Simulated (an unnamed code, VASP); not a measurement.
# Two plane-wave programs on Ru

Contents of POSCAR:

```
Ru
1.0
    2.7038898633      0.0000000000      0.0000000000
   -1.3519449316      2.3416373106      0.0000000000
    0.0000000000      0.0000000000      4.2816800000
Ru
2
Direct
    0.3333333333      0.6666666667      0.2500000000
    0.6666666667      0.3333333333      0.7500000000
```

INCAR.step1

```
SYSTEM = Ru
PREC = Accurate ; ENCUT = 600
ISMEAR = -1 ; SIGMA = 0.05
LREAL = .False. ; LASPH = .True.
NELM = 150 ; ISPIN = 2
MAGMOM = 1 1 ; LMAXMIX = 4
GGA = PE ; ALGO = Normal
EDIFF = 1E-4 ; LWAVE = .True.
LCHARG = .False. ; KPAR = 4
```

INCAR.step2

```
SYSTEM = Ru
PREC = Accurate ; ENCUT = 600
EDIFF = 1E-7 ; ISMEAR = -1
SIGMA = 0.05 ; LREAL = .False.
LASPH = .True. ; NELM = 150
ALGO = Normal ; ISIF = 3
LWAVE = .False. ; LCHARG = .False.
ISPIN = 2 ; MAGMOM = 1 1
LORBIT = 11 ; LMAXMIX = 4
METAGGA = R2SCAN ; LMIXTAU = .True.
IBRION = 2 ; NSW = 80
EDIFFG = -0.01 ; ISTART = 1
KPAR = 4
```

The input KPOINTS:

```
regular mesh
0
Gamma
  13 13 8
  0 0 0
```

Input for the unnamed code:

```yaml
crystal:
  lattice:
    - [2.7038898633, 0.0, 0.0]
    - [-1.3519449316, 2.3416373106, 0.0]
    - [0.0, 0.0, 4.28168]
  atoms:
    - { symbol: Ru, position: [0.3333333333, 0.6666666667, 0.25], spin: 1.0 }
    - { symbol: Ru, position: [0.6666666667, 0.3333333333, 0.75], spin: 1.0 }
hamiltonian:
  xc: r2scan
  pseudopotentials:
    kind: paw
    paw:
      Ru: "pseudopotentials/Ru.paw"
basis:
  ecutwfc: 500
  fft_grid_basis: typed
kpoints:
  mp_grid: { grid: [13, 13, 8], shift: [0, 0, 0] }
magnetization:
  spin_polarized: true
scf:
  occupations: { method: fermi_dirac, width: 0.05 }
relax:
  max_steps: 60
  f_tol: 0.01
  cell: {}
```

Alike in both runs: task relaxation of cell and atoms; functional r2SCAN; k mesh 13 × 13 × 8; occupations fermi-dirac, width 0.05 eV; collinear spin.

```csv
,VASP,unnamed code
version,VASP 6.6.1,unnamed code
potentials or method,"VASP PAW PBE potentials, release 64 (Ru_pv)","plane waves (500 eV) with PAW, scalar-relativistic"
plane-wave cutoff (eV),600,500
valence electrons in the cell,28,32
```

|  | VASP | unnamed code | unnamed code less VASP |
| --- | --- | --- | --- |
| net moment per atom (μB) | 0.00 | 0.00 | 0.000 |
| relaxed volume (Å³/atom) | 13.55 | 13.49 | -0.061 |
| relaxed length of the cell vector where the two differ most in proportion (Å) | 4.262 | 4.255 | -0.0067 |

VASP's potentials were made for PBE, not for r2SCAN. VASP's potentials hold 28 valence electrons a cell and the unnamed code's 32, so a difference there can come from the potentials and not from the codes. The unnamed code's warnings: seeded moment not kept.
